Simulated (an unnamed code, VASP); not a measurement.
## In2GeO3 in VASP and in the unnamed code

File INCAR:

```
SYSTEM = In2GeO3
PREC = Accurate
ENCUT = 520
EDIFF = 1E-6
ISMEAR = 0
SIGMA = 0.1
LREAL = .FALSE.
LASPH = .TRUE.
NELM = 60
ALGO = Fast
ISIF = 2
LWAVE = .FALSE.
LCHARG = .TRUE.
GGA = PE
LELF = .TRUE.
LVHAR = .TRUE.
NBANDS = 38
```

Contents of KPOINTS:

```
regular mesh
0
G
  4 4 4
  0 0 0
```

POSCAR

```
In2GeO3
1.0
    4.4109614500      0.0000000000      0.0000000000
    0.0000000000      4.4109614500      0.0000000000
    0.0000000000      0.0000000000      4.9034015300
In Ge O
2 1 3
Direct
    0.0000000000      0.5000000000      0.5000000000
    0.5000000000      0.0000000000      0.5000000000
    0.5000000000      0.5000000000      0.5000000000
    0.0000000000      0.0000000000      0.7114898200
    0.0000000000      0.0000000000      0.2885101800
    0.5000000000      0.5000000000      0.0000000000
```

Input for the unnamed code:

```yaml
crystal:
  lattice:
    - [4.41096145, 0.0, 0.0]
    - [0.0, 4.41096145, 0.0]
    - [0.0, 0.0, 4.90340153]
  atoms:
    - { symbol: In, position: [0.0, 0.5, 0.5] }
    - { symbol: In, position: [0.5, 0.0, 0.5] }
    - { symbol: Ge, position: [0.5, 0.5, 0.5] }
    - { symbol: O, position: [0.0, 0.0, 0.71148982] }
    - { symbol: O, position: [0.0, 0.0, 0.28851018] }
    - { symbol: O, position: [0.5, 0.5, 0.0] }
basis:
  ecutwfc: 420
kpoints:
  mp_grid: { grid: [4, 4, 4] }
hamiltonian:
  xc: pbe
scf:
  occupations: { method: gaussian, width: 0.1 }
  lower_state_search: "off"
output:
  forces: true
  stress: true
  eigenvalues: true
```

Alike in both runs: task single point; functional PBE; k mesh 4 × 4 × 4; occupations gaussian, width 0.1 eV; no spin polarisation.

|  | VASP | unnamed code |
| --- | --- | --- |
| version | VASP 6.6.1 | unnamed code |
| potentials or method | VASP PAW PBE potentials, release 64 (In_d, Ge_d, O) | scalar-relativistic, plane waves, PAW |
| plane-wave cutoff (eV) | 520 | 420 |
| valence electrons in the cell | 58 | 58 |

```tsv
	VASP	unnamed code	unnamed code less VASP
gap on the k mesh at the Fermi level (eV)	none	none	-
pressure (GPa)	25.3	25.2	-0.01
traceless stress, the component that is largest in VASP (GPa)	-46.68	-46.71	-0.030
rms of the force components (eV/Å)	0.258	0.266	+0.0085
```

Atom by atom the forces differ by 0.008 eV/Å (rms over components). A gap of «none» marks a metal or a gap that the smearing closes.

Time and hardware:

|  | VASP | unnamed code |
| --- | --- | --- |
| wall time | not given | 3.4 s |
| run on | 1 core | 1 thread |
| processor | virtual AMD Turin | Arm Neoverse V2 |
| launch command | `mpirun -np 1 vasp_std > vasp.out` | `dft run input.yaml --threads 1 --pin off --max-ram 2560MiB --backend cpu --events-out ev --progress --plain --runs-dir out` |

Each run was timed once on a host shared with other jobs, which can slow it. A time includes anything else that the run computed. The unnamed code was a development build. These times show the scale of the cost.
